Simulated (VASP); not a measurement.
Here is a VASP 6.6.1 calculation.

The input INCAR:

```
SYSTEM = HfSiO4
PREC = Accurate
ENCUT = 600
EDIFF = 1E-6
ISMEAR = 0
SIGMA = 0.02
LREAL = .False.
LASPH = .True.
NELM = 120
ALGO = Normal
ISIF = 2
LWAVE = .False.
LCHARG = .False.
GGA = PE
NBANDS = 50
GGA_COMPAT = .False.
```

File KPOINTS:

```
Automatic mesh
0
Gamma
  6 6 6
  0 0 0
```

Contents of POSCAR:

```
HfSiO4
1.0
   -3.2836658509      3.2836658509      2.9866511074
    3.2836658509     -3.2836658509      2.9866511074
    3.2836658509      3.2836658509     -2.9866511074
Hf Si O
2 2 8
Direct
    0.0000000000      0.0000000000      0.0000000000
    0.7500000000      0.2500000000      0.5000000000
    0.5000000000      0.5000000000      0.0000000000
    0.2500000000      0.7500000000      0.5000000000
    0.1339982141      0.3192384378      0.8147597763
    0.5044786615      0.3192384378      0.1852402237
    0.2455213385      0.9307615622      0.3147597763
    0.6160017859      0.9307615622      0.6852402237
    0.6807615622      0.8660017859      0.1852402237
    0.6807615622      0.4955213385      0.8147597763
    0.0692384378      0.3839982141      0.3147597763
    0.0692384378      0.7544786615      0.6852402237
```

Potentials or basis: VASP PAW PBE potentials, release 64 (Hf_pv, Si, O).

Command:

```sh
$ cat potpaw_PBE.64/Hf_pv/POTCAR potpaw_PBE.64/Si/POTCAR potpaw_PBE.64/O/POTCAR > POTCAR
$ mpirun -np 1 vasp_std > vasp.out
```

(1) What does it give for the pressure?

(2) Estimate the band gap on the k mesh.

(3) Predict the largest force.

## Answers

(1) 4.9 GPa.

(2) 5.44 eV (least direct gap 5.80 eV).

(3) 0.190 eV/Å.

Caveat: the cell stands under pressure; spin-orbit coupling is left out, which moves the levels of the heavy elements.

The PBE single point behind this (12 atoms in its input) took 7.9 min on one MPI rank of virtual AMD Turin. The host was shared with other jobs.
